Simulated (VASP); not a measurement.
Write the native input for VASP 6.6.1 that does the following.

```yaml
Task: single point
Functional: PBE
Potentials_or_basis: VASP PAW PBE potentials, release 64 (Na_pv, Cl)
Cutoff: 520 eV
k_mesh: 8 × 8 × 8
Occupations: fermi-dirac, width 0.02 eV
Spin: no spin polarisation
Dipole_correction: no
Further_INCAR_settings: ALGO = Normal; EDIFF = 1e-06; NBANDS = 14
```

The structure of NaCl lies in POSCAR:

```
NaCl
1.0
   -0.0660880332      2.7926647738      2.7926647738
    2.7926647738     -0.0660880332      2.7926647738
    2.7926647738      2.7926647738     -0.0660880332
Na Cl
1 1
Direct
    0.0000000000      0.0000000000      0.0000000000
    0.5000000000      0.5000000000      0.5000000000
```

This cell differs from its parent crystal: epitaxial 111 strain +2.0%.

The input as run:

INCAR

```
SYSTEM = NaCl
PREC = Accurate
ENCUT = 520
EDIFF = 1E-6
ISMEAR = -1
SIGMA = 0.02
LREAL = .FALSE.
LASPH = .TRUE.
NELM = 60
ALGO = Normal
ISIF = 2
LWAVE = .FALSE.
LCHARG = .TRUE.
GGA = PE
LELF = .TRUE.
LVHAR = .TRUE.
NBANDS = 14
```

KPOINTS

```
regular mesh
0
G
  8 8 8
  0 0 0
```

Potentials or basis: VASP PAW PBE potentials, release 64 (Na_pv, Cl).

Command:

```console
$ cat potpaw_PBE.64/Na_pv/POTCAR potpaw_PBE.64/Cl/POTCAR > POTCAR
$ mpirun -np 1 vasp_std > vasp.out
```

Results of the run:

| Property | Result |
| --- | --- |
| Pressure | 0.6 GPa |
| Band gap on the k mesh | 5.00 eV |

Caveat: the cell differs from its parent crystal (epitaxial 111 strain +2.0%).

Wall time 20 s on 1 thread of AMD EPYC 9R45 96-Core Processor (Zen 5), on a shared host, peak memory 0.15 GiB.
